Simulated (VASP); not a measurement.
# C (Fd-3m) in VASP: a series of runs

Runs on C. Level: PBE. Tasks: single point.

Program: VASP 6.6.1. These are calculated values, not measurements. Logs are shortened: lines on timing, memory, paths and dates and some standing lists are left out, and cuts for length are marked.

**1. The cell of the first run**

Symmetry: Fd-3m, No. 227, cubic system. Conventional cell: a = 3.613 Å, b = 3.613 Å, c = 3.613 Å, α = 90.00°, β = 90.00°, γ = 90.00°. Within 2.1 Å of C (site symmetry -43m) lie 4 C at 1.56 Å.

**2. Single point, PBE (5.90 Å³/atom)**

File INCAR:

```
SYSTEM = C
PREC = Accurate
ENCUT = 600
EDIFF = 1E-6
ISMEAR = 0
SIGMA = 0.05
LREAL = .FALSE.
LASPH = .TRUE.
NELM = 120
ALGO = Normal
ISIF = 2
LWAVE = .FALSE.
LCHARG = .FALSE.
GGA = PE
NBANDS = 11
GGA_COMPAT = .FALSE.
```

File KPOINTS:

```
Automatic mesh
0
G
  10 10 10
  0 0 0
```

File POSCAR:

```
C
1.0
    0.0000000000      1.8065450012      1.8065450012
    1.8065450012      0.0000000000      1.8065450012
    1.8065450012      1.8065450012      0.0000000000
C
2
Direct
    0.7500000000      0.7500000000      0.7500000000
    0.5000000000      0.5000000000      0.5000000000
```

Potentials or basis: VASP PAW PBE potentials, release 64 (C).

Run with:

```console
cat potpaw_PBE.64/C/POTCAR > POTCAR
mpirun -np 1 vasp_std > vasp.out
```

OUTCAR:

```text
SYSTEM = C
   PREC = Accurate
   ENCUT = 600
   EDIFF = 1E-6
   ISMEAR = 0
   LREAL = .FALSE.
   LASPH = .TRUE.
   NELM = 120
   ISIF = 2
   GGA = PE

 ion  position               nearest neighbor table
   1  0.750  0.750  0.750-   2 1.56   2 1.56   2 1.56   2 1.56
   2  0.500  0.500  0.500-   1 1.56   1 1.56   1 1.56   1 1.56

  LATTYP: Found a face centered cubic cell.
 ALAT       =     3.6130900024

  Lattice vectors:

 A1 = (   0.0000000000,   1.8065450012,   1.8065450012)
 A2 = (   1.8065450012,   0.0000000000,   1.8065450012)
 A3 = (   1.8065450012,   1.8065450012,   0.0000000000)

Analysis of symmetry for initial positions (statically):
=====================================================================
 Subroutine PRICEL returns:
 Original cell was already a primitive cell.

 Routine SETGRP: Setting up the symmetry group for a
 face centered cubic supercell.

 Subroutine GETGRP returns: Found 48 space group operations
 (whereof 24 operations were pure point group operations)
 out of a pool of 48 trial point group operations.

The static configuration has the point symmetry T_d .
 The point group associated with its full space group is O_h .

Analysis of symmetry for dynamics (positions and initial velocities):
=====================================================================
 Subroutine PRICEL returns:
 Original cell was already a primitive cell.

 Routine SETGRP: Setting up the symmetry group for a
 face centered cubic supercell.

 Subroutine GETGRP returns: Found 48 space group operations
 (whereof 24 operations were pure point group operations)
 out of a pool of 48 trial point group operations.

The dynamic configuration has the point symmetry T_d .
 The point group associated with its full space group is O_h .

 Subroutine INISYM returns: Found 48 space group operations
 (whereof 24 operations are pure point group operations),
 and found     1 'primitive' translations

----------------------------------------------------------------------------------------

                                     Primitive cell

  volume of cell :      11.7917

  direct lattice vectors                    reciprocal lattice vectors
     0.000000000  1.806545001  1.806545001    -0.276771406  0.276771406  0.276771406
     1.806545001  0.000000000  1.806545001     0.276771406 -0.276771406  0.276771406
     1.806545001  1.806545001  0.000000000     0.276771406  0.276771406 -0.276771406

  length of vectors
     2.554840442  2.554840442  2.554840442     0.479382137  0.479382137  0.479382137

  position of ions in fractional coordinates (direct lattice)
     0.750000000  0.750000000  0.750000000
     0.500000000  0.500000000  0.500000000

  ion indices of the primitive-cell ions
   primitive index   ion index
                 1           1
                 2           2

----------------------------------------------------------------------------------------

 KPOINTS: Automatic mesh

Automatic generation of k-mesh.
 Grid dimensions read from file:
 generate k-points for:   10   10   10

 Generating k-lattice:

  Cartesian coordinates                     Fractional coordinates (reciprocal lattice)
    -0.027677141  0.027677141  0.027677141     0.100000000  0.000000000  0.000000000
     0.027677141 -0.027677141  0.027677141     0.000000000  0.100000000  0.000000000
     0.027677141  0.027677141 -0.027677141     0.000000000  0.000000000  0.100000000

  Length of vectors
     0.047938214  0.047938214  0.047938214

  Shift w.r.t. Gamma in fractional coordinates (k-lattice)
     0.000000000  0.000000000  0.000000000

 Subroutine IBZKPT returns following result:
 ===========================================

 Found     47 irreducible k-points:

 Following reciprocal coordinates:
            Coordinates               Weight
  0.000000  0.000000  0.000000      1.000000
  0.100000  0.000000  0.000000      8.000000
  0.200000  0.000000  0.000000      8.000000
  0.300000  0.000000  0.000000      8.000000
  0.400000  0.000000  0.000000      8.000000
  0.500000  0.000000  0.000000      4.000000
[... 16 lines left out ...]
  0.300000  0.300000  0.000000      6.000000
  0.400000  0.300000  0.000000     24.000000
 [... further k-points ...]
   k-points           NKPTS =     47   k-points in BZ     NKDIM =     47   number of bands    NBANDS=     11
   number of dos      NEDOS =    301   number of ions     NIONS =      2
   total plane-waves  NPLWV =   8000
   dimension x,y,z NGX =    20 NGY =   20 NGZ =   20
   dimension x,y,z NGXF=    40 NGYF=   40 NGZF=   40
   ions per type =               2
   NGX,Y,Z   is equivalent  to a cutoff of  13.01, 13.01, 13.01 a.u.
   NGXF,Y,Z  is equivalent  to a cutoff of  26.03, 26.03, 26.03 a.u.
 SYSTEM =  C
   PREC   = accura    normal or accurate (medium, high low for compatibility)
   ISTART =      0    job   : 0-new  1-cont  2-samecut
   ICHARG =      2    charge: 1-file 2-atom 10-const
   ISPIN  =      1    spin polarized calculation?
   LNONCOLLINEAR =      F non collinear calculations
   LSORBIT =      F    spin-orbit coupling
   LASPH  =      T    aspherical Exc in radial PAW
   ENCUT  =  600.0 eV  44.10 Ry    6.64 a.u.   5.10  5.10  5.10*2*pi/ulx,y,z
   NELM   =    120;   NELMIN=  2; NELMDL= -5     # of ELM steps
   EDIFF  = 0.1E-05   stopping-criterion for ELM
   LREAL  =      F    real-space projection
   EDIFFG = 0.1E-04   stopping-criterion for IOM
   NSW    =      0    number of steps for IOM
   IBRION =     -1    ionic relax: 0-MD 1-quasi-New 2-CG
   NFREE  =      0    steps in history (QN), initial steepest desc. (CG)
   ISIF   =      2    stress and relaxation
   ISYM   =      2    0-nonsym 1-usesym 2-fastsym
   POTIM  = 0.5000    time-step for ionic-motion
   TEBEG  =    0.0;   TEEND  =   0.0 temperature during run
   PSTRESS=    0.0 pullay stress
   NELECT =       8.0000    total number of electrons
   NUPDOWN=      -1.0000    fix difference up-down
   EMIN   =  10.00;   EMAX   =-10.00  energy-range for DOS
   EFERMI =   0.00;   METHOD = LEGACY
   ISMEAR =     0;   SIGMA  =   0.05  broadening in eV -4-tet -1-fermi 0-gaus
   EFERMI_NEDOS =   21; number of points for ismear=-14 and -15
   IALGO  =     38    algorithm
   IMIX   =      4    mixing-type and parameters
     AMIX     =   0.40;   BMIX     =  1.00
     AMIX_MAG =   1.60;   BMIX_MAG =  1.00
  volume/ion in A,a.u.               =       5.90        39.79
  Fermi-wavevector in a.u.,A,eV,Ry     =   1.438509  2.718389 28.154663  2.069309
  Thomas-Fermi vector in A             =   2.557468
   LORBIT       =      0    0 simple, 1 ext, 2 COOP (PROOUT), +10 PAW based schemes
   GGA     = PE    functional components
   LHFCALC =     F    Hartree Fock is set to
   AEXX    =    0.0000 exact exchange contribution
   IVDW    =     0    specifies the selected vdW correction
   LEPSILON=     F    determine dielectric tensor
   LRPA    =     F    only Hartree local field effects (RPA)
 non-spin polarized calculation
 Gauss-broadening in eV      SIGMA  =   0.05
  energy-cutoff  :      600.00
  volume of cell :       11.79
 maximum number of plane-waves:       411
   NGX = 11   NGY = 11   NGZ = 11

 number of electron       8.0000000 magnetization

 Free energy of the ion-electron system (eV)
  ---------------------------------------------------
  ext. energy  EPLUGINS =         0.00000000
  ---------------------------------------------------
  free energy    TOTEN  =       -18.17374750 eV

  energy without entropy =      -18.17374750  energy(sigma->0) =      -18.17374750

 E-fermi :   9.4235     XC(G=0): -13.0571

 val. band max:        9.1756433035   @ k =   0.0000   0.0000   0.0000
 cond. band min:      13.2638112129   @ k =   0.4000   0.4000   0.0000
 fundamental gap:      4.0881679094
 Fermi energy:         9.4234631815

 k-point     1 :       0.0000    0.0000    0.0000
  band No.  band energies     occupation
      1     -11.7869      2.00000
      2       9.1756      2.00000
      3       9.1756      2.00000
      4       9.1756      2.00000
      5      14.6599      0.00000
      6      14.6599      0.00000
      7      14.6599      0.00000
      8      21.6303      0.00000
      9      27.9838      0.00000
     10      35.2913      0.00000
     11      35.2913      0.00000

 k-point     2 :       0.1000    0.0000    0.0000
  band No.  band energies     occupation
      1     -11.5174      2.00000
      2       7.5503      2.00000
      3       8.7484      2.00000
      4       8.7484      2.00000
      5      15.2217      0.00000
      6      15.2217      0.00000
      7      15.5412      0.00000
      8      21.9079      0.00000
      9      28.4232      0.00000
     10      32.8470      0.00000
     11      32.8470      0.00000

 k-point     3 :       0.2000    0.0000    0.0000
  band No.  band energies     occupation
      1     -10.7145      2.00000
      2       4.4308      2.00000
      3       7.9049      2.00000
      4       7.9049      2.00000
      5      16.3131      0.00000
      6      16.3131      0.00000
      7      16.6222      0.00000
      8      22.6876      0.00000
      9      29.1835      0.00000
     10      31.3694      0.00000
     11      31.3694      0.00000

 k-point     4 :       0.3000    0.0000    0.0000
  band No.  band energies     occupation
      1      -9.3994      2.00000
      2       1.1230      2.00000
      3       7.1404      2.00000
      4       7.1404      2.00000
      5      17.1229      0.00000
      6      17.1229      0.00000
      7      17.1902      0.00000
      8      23.6542      0.00000
      9      29.4997      0.00000
     10      31.5957      0.00000
     11      31.5957      0.00000

 k-point     5 :       0.4000    0.0000    0.0000
  band No.  band energies     occupation
      1      -7.6502      2.00000
      2      -1.9138      2.00000
      3       6.6445      2.00000
      4       6.6445      2.00000
      5      17.4254      0.00000
      6      17.4254      0.00000
      7      17.4358      0.00000
      8      24.3190      0.00000
      9      29.9532      0.00000
     10      33.2570      0.00000
     11      33.3281      0.00000
[... 211 lines left out ...]
 k-point    21 :      -0.3000    0.2000    0.0000
  band No.  band energies     occupation
      1      -7.3716      2.00000
      2      -0.2498      2.00000
      3       2.7888      2.00000
      4       6.2934      2.00000
      5      16.9505      0.00000
      6      18.7543      0.00000
      7      20.4604      0.00000
      8      23.0960      0.00000
      9      28.5136      0.00000
     10      30.0502      0.00000
     11      33.1893      0.00000

 k-point    22 :      -0.2000    0.2000    0.0000
  band No.  band energies     occupation
      1      -8.9637      2.00000
      2       2.3527      2.00000
      3       3.3861      2.00000
      4       7.2620      2.00000
      5      17.4546      0.00000
      6      17.4910      0.00000
      7      19.3377      0.00000
      8      22.2854      0.00000
      9      28.9892      0.00000
     10      29.6669      0.00000
     11      32.4866      0.00000

 k-point    23 :       0.3000    0.3000    0.0000
  band No.  band energies     occupation
      1      -8.6042      2.00000
      2       3.1739      2.00000
      3       4.4752      2.00000
      4       4.4752      2.00000
      5      13.3208      0.00000
      6      17.6736      0.00000
      7      21.8611      0.00000
      8      21.8611      0.00000
      9      29.2438      0.00000
     10      31.4604      0.00000
     11      39.3939      0.00000

 k-point    24 :       0.4000    0.3000    0.0000
  band No.  band energies     occupation
      1      -7.3236      2.00000
      2       1.2600      2.00000
      3       3.4093      2.00000
      4       4.0192      2.00000
      5      13.8657      0.00000
      6      17.0382      0.00000
      7      22.8128      0.00000
      8      22.8351      0.00000
      9      30.1673      0.00000
     10      31.4766      0.00000
     11      39.3510      0.00000

 [... further k-points ...]
[... 5 lines left out ...]
  --------------------------------------------------------------------------------------
  -------------------------------------------------------------------------------------
  Total       -1.0412504     -1.0412504     -1.0412504     -0.0000000     -0.0000000      0.0000000
  in kB     -141.4781684   -141.4781684   -141.4781684     -0.0000000     -0.0000000      0.0000000
  external PRESSURE =    -141.4781684 kB  Pullay stress =       0.0000000 kB

 VOLUME and BASIS-vectors are now :
 -----------------------------------------------------------------------------
  energy-cutoff  :      600.00
  volume of cell :       11.79
      direct lattice vectors                 reciprocal lattice vectors
     0.000000000  1.806545001  1.806545001    -0.276771406  0.276771406  0.276771406
     1.806545001  0.000000000  1.806545001     0.276771406 -0.276771406  0.276771406
     1.806545001  1.806545001  0.000000000     0.276771406  0.276771406 -0.276771406

 POSITION                                       TOTAL-FORCE (eV/Angst)
 -----------------------------------------------------------------------------------
      2.70982      2.70982      2.70982        -0.000000     -0.000000      0.000000
      1.80655      1.80655      1.80655         0.000000      0.000000     -0.000000
 -----------------------------------------------------------------------------------
    total drift:                                0.000000     -0.000000      0.000000

  FREE ENERGIE OF THE ION-ELECTRON SYSTEM (eV)
  ---------------------------------------------------
  free  energy   TOTEN  =       -18.1737474958 eV

  energy  without entropy=      -18.1737474958  energy(sigma->0) =      -18.17374750
```

Run time: 6 s. Hardware: 1 thread of Intel Xeon 8481C, shared host; peak memory 0.12 GiB.

Results:

- Free energy: -18.1737 eV
- Pressure: -14.1 GPa
- Band gap on the k mesh: 4.09 eV (least direct gap 5.48 eV)

Caveat: the cell stands under tension.

**3. Single point, PBE, non-collinear spin, zero start, spin-orbit coupling**

This run uses another cell than the first one, of 5.69 Å³/atom.

File INCAR:

```
SYSTEM = C
  PREC = Accurate
  ENCUT = 600
  EDIFF = 1E-6
  ISMEAR = 0
  SIGMA = 0.05
  LREAL = .False.
  LASPH = .True.
  NELM = 200
  ALGO = Normal
  ISIF = 2
  LWAVE = .False.
  LCHARG = .True.
  MAGMOM = 0 0 0 0 0 0
  LORBIT = 11
  LSORBIT = .True.
  GGA_COMPAT = .False.
  LORBMOM = .True.
  GGA = PE
  LVHAR = .True.
  NBANDS = 20
```

File KPOINTS:

```
Automatic mesh
0
Gamma
  12 12 12
  0 0 0
```

File POSCAR:

```
C
1.0
    0.0000000000      1.7856546291      1.7856546291
    1.7856546291      0.0000000000      1.7856546291
    1.7856546291      1.7856546291      0.0000000000
C
2
Direct
    0.7500000000      0.7500000000      0.7500000000
    0.5000000000      0.5000000000      0.5000000000
```

Potentials or basis: VASP PAW PBE potentials, release 64 (C).

Run with:

```console
cat potpaw_PBE.64/C/POTCAR > POTCAR
mpirun -np 1 vasp_ncl > vasp.out
```

Run time: 28 s. Hardware: 1 thread of Intel Xeon 8481C, shared host; peak memory 0.16 GiB.

Results (log left out):

| Property | Result |
| --- | --- |
| Free energy | -18.1905 eV |
| Pressure | 0.1 GPa |
| Net moment | 0.00 μB per cell |
| Valence electrons inside the program's atomic spheres | C 2.57 |

Moments on the atoms (μB; x, y, z):
```
C   0.00 0.00 0.00
C   0.00 0.00 0.00
```

**4. Single point, PBE, non-collinear spin, zero start, spin-orbit coupling (5.72 Å³/atom)**

This run uses another cell than the first one, of 5.72 Å³/atom.

File INCAR:

```
PREC     = Accurate       # precision mode
ENCUT    = 600            # plane-wave cutoff, eV
EDIFF    = 1E-6           # SCF threshold, eV
ISMEAR   = 0              # smearing method
SIGMA    = 0.05           # smearing width, eV
LREAL    = False          # projectors in reciprocal space
LASPH    = True           # aspherical terms in the spheres
NELM     = 200            # most SCF steps
ALGO     = Normal         # electronic algorithm
ISIF     = 2              # what is computed and relaxed
LWAVE    = False          # write WAVECAR
LCHARG   = False          # write CHGCAR
MAGMOM   = 0 0 0 0 0 0    # initial moments
LORBIT   = 11             # projections on sites
LSORBIT  = True           # spin-orbit coupling
GGA_COMPAT= False        
LORBMOM  = True         
GGA      = PE             # functional
NBANDS   = 20             # bands
```

File KPOINTS:

```
Automatic mesh
0
Gamma
  12 12 12
```

File POSCAR:

```
C
1.0
    0.0000000000      1.7880323345      1.7880323345
    1.7880323345      0.0000000000      1.7880323345
    1.7880323345      1.7880323345      0.0000000000
C
2
Direct
    0.7500000000      0.7500000000      0.7500000000
    0.5000000000      0.5000000000      0.5000000000
```

Run with:

```console
cat potpaw_PBE.64/C/POTCAR > POTCAR
mpirun -np 1 vasp_ncl > vasp.out
```

It took 20 s on 1 thread of Intel Xeon 8481C, shared host; peak memory 0.17 GiB.

It converged, with:

* Free energy: -18.1905 eV
* Pressure: -1.6 GPa
* Net moment: 0.00 μB per cell
* Valence electrons inside the program's atomic spheres: C 2.57

Moments on the atoms (μB; x, y, z):
```
C   0.00 0.00 0.00
C   0.00 0.00 0.00
```

**5. Overview**

| spin | cell | k mesh | pressure (GPa) | moment (μB) |
| --- | --- | --- | --- | --- |
| off | a = 2.555 Å, angles 60.0°, 2 atoms | 10 × 10 × 10 | -14.1 | - |
| non-collinear, zero start, SOC | a = 2.525 Å, angles 60.0°, 2 atoms | 12 × 12 × 12 | 0.1 | 0.00 |
| non-collinear, zero start, SOC | a = 2.529 Å, angles 60.0°, 2 atoms | 12 × 12 × 12 | -1.6 | 0.00 |

Alike in all rows: task single point; level PBE; potentials or basis VASP PAW PBE potentials, release 64 (C); cutoff (eV) 600; smearing gaussian 0.05 eV.

Caveats: the cell stands under tension (at least some runs).

Absolute energies hang on the potentials; compare differences alone.
